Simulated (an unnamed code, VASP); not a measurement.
**Al2Cu in VASP and in the unnamed code**

The input INCAR:

```
SYSTEM = Al2Cu
PREC = Accurate
ENCUT = 520
EDIFF = 1E-7
ISMEAR = 0
SIGMA = 0.15
LREAL = .FALSE.
LASPH = .TRUE.
NELM = 100
ALGO = Fast
ISIF = 2
LWAVE = .FALSE.
LCHARG = .FALSE.
GGA = PS
NBANDS = 26
```

KPOINTS

```
Automatic mesh
0
G
  12 12 12
  0 0 0
```

POSCAR

```
Al2Cu
1.0
   -3.0689684201      2.9965506908      2.5038208295
    2.9241329615     -2.9965506908      2.3240277881
    3.0689684201      2.9965506908     -2.5038208295
Al Cu
4 2
Direct
    0.1593199577      0.6593199577      0.8186399154
    0.6593199577      0.8406800423      0.5000000000
    0.8406800423      0.3406800423      0.1813600846
    0.3406800423      0.1593199577      0.5000000000
    0.7500000000      0.7500000000      0.0000000000
    0.2500000000      0.2500000000      0.0000000000
```

Input for the unnamed code:

```yaml
crystal:
  lattice:
    - [-3.0689684201, 2.9965506908, 2.5038208295]
    - [2.9241329615, -2.9965506908, 2.3240277881]
    - [3.0689684201, 2.9965506908, -2.5038208295]
  atoms:
    - { symbol: Al, position: [0.1593199577, 0.6593199577, 0.8186399154] }
    - { symbol: Al, position: [0.6593199577, 0.8406800423, 0.5] }
    - { symbol: Al, position: [0.8406800423, 0.3406800423, 0.1813600846] }
    - { symbol: Al, position: [0.3406800423, 0.1593199577, 0.5] }
    - { symbol: Cu, position: [0.75, 0.75, 0.0] }
    - { symbol: Cu, position: [0.25, 0.25, 0.0] }
basis:
  ecutwfc: 420
kpoints:
  mp_grid: { grid: [12, 12, 12] }
hamiltonian:
  xc: pbesol
scf:
  occupations: { method: gaussian, width: 0.15 }
output:
  forces: true
  stress: true
  eigenvalues: true
```

Change from the starting cell: strain -0.0600 x Voigt [0, 0, 0, 0, 1, 0], atoms carried along.

Alike in both runs: task single point; functional PBEsol; k mesh 12 × 12 × 12; occupations gaussian, width 0.15 eV; no spin polarisation.

```csv
,VASP,unnamed code
version,VASP 6.6.1,unnamed code
potentials or method,"VASP PAW PBE potentials, release 64 (Al, Cu)","scalar-relativistic, plane waves, PAW"
plane-wave cutoff (eV),520,420
valence electrons in the cell,34,50
```

|  | VASP | unnamed code | unnamed code less VASP |
| --- | --- | --- | --- |
| gap on the k mesh at the Fermi level (eV) | none | none | - |
| pressure (GPa) | 0.6 | 0.3 | -0.24 |
| traceless stress, the component that is largest in VASP (GPa) | 2.69 | 2.69 | -0.003 |
| rms of the force components (eV/Å) | 0.086 | 0.086 | -0.0005 |

VASP's potentials were made for PBE, not for PBEsol. Atom by atom the forces differ by 0.001 eV/Å (rms over components). A gap of «none» marks a metal or a gap that the smearing closes. The functional is the same, so the differences come from potentials, cutoffs and numerics. VASP's potentials hold 34 valence electrons a cell and the unnamed code's 50, so a difference there can come from the potentials and not from the codes.

Run times:

- unnamed code: 86 s of wall time on 1 thread of an Intel Xeon Platinum 8259CL (Skylake/Cascade Lake), started by `dft run input.yaml --threads 1 --pin off --max-ram 2560MiB --backend cpu --events-out ev --progress --plain --runs-dir out`.

Each time is that of a single run on a shared host, so it is rough. A run may also have computed things that aren't shown. The unnamed code was a development build. These times show the scale of the cost.
